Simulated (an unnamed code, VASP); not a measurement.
**SiO2 in VASP and in the unnamed code**

```
CELL_PARAMETERS angstrom
4.86645 0.00000 0.00000
-2.43322 4.21447 0.00000
0.00000 0.00000 5.36559
ATOMIC_POSITIONS crystal
Si 0.46467 0.00000 0.66667
Si 0.00000 0.46467 0.33333
Si 0.53533 0.53533 0.00000
O 0.41108 0.27627 0.77867
O 0.27627 0.41108 0.22133
O 0.72373 0.13481 0.44534
O 0.58892 0.86519 0.88799
O 0.86519 0.58892 0.11201
O 0.13481 0.72373 0.55466
```

Alike in both runs: functional LDA; k mesh 6 × 6 × 4; occupations gaussian, width 0.02 eV; no spin polarisation.

The unnamed code relaxed the structure, and its values are those at the end. VASP's run is a single point on that final structure, the one shown.

|  | VASP | unnamed code |
| --- | --- | --- |
| version | VASP 6.6.1 | unnamed code |
| potentials or method | VASP PAW LDA potentials, release 64 (Si, O), cutoff 600 eV | scalar-relativistic, plane waves, PAW |
| valence electrons in the cell | 48 | 48 |

|  | VASP | unnamed code | unnamed code less VASP |
| --- | --- | --- | --- |
| gap on the k mesh at the Fermi level (eV) | 5.83 | 5.83 | 0.000 |
| least direct gap on the mesh (eV) | 6.12 | 6.12 | -0.005 |
| pressure (GPa) | 0.2 | 0.0 | -0.24 |
| rms of the force components (eV/Å) | 0.010 | 0.000 | -0.0091 |

LDA's correlation is that of Perdew and Zunger in VASP and of Perdew and Wang (1992) in the unnamed code.

Cost of the runs:

|  | VASP | unnamed code |
| --- | --- | --- |
| wall time | not given | 9.2 s |
| run on | 1 core | 8 threads |
| processor | Intel Xeon 8259CL | Intel Xeon 6975P-C (Granite Rapids) |
| launch command | `mpirun -np 1 vasp_std > vasp.out` | `dft run input.yaml --threads 8 --pin off --max-ram 24576MiB --backend cpu --events-out ev --progress --plain --runs-dir out` |

Each run was timed once on a host shared with other jobs, which can slow it. The unnamed code's time covers its whole relaxation, of 12 steps. The unnamed code was a development build.
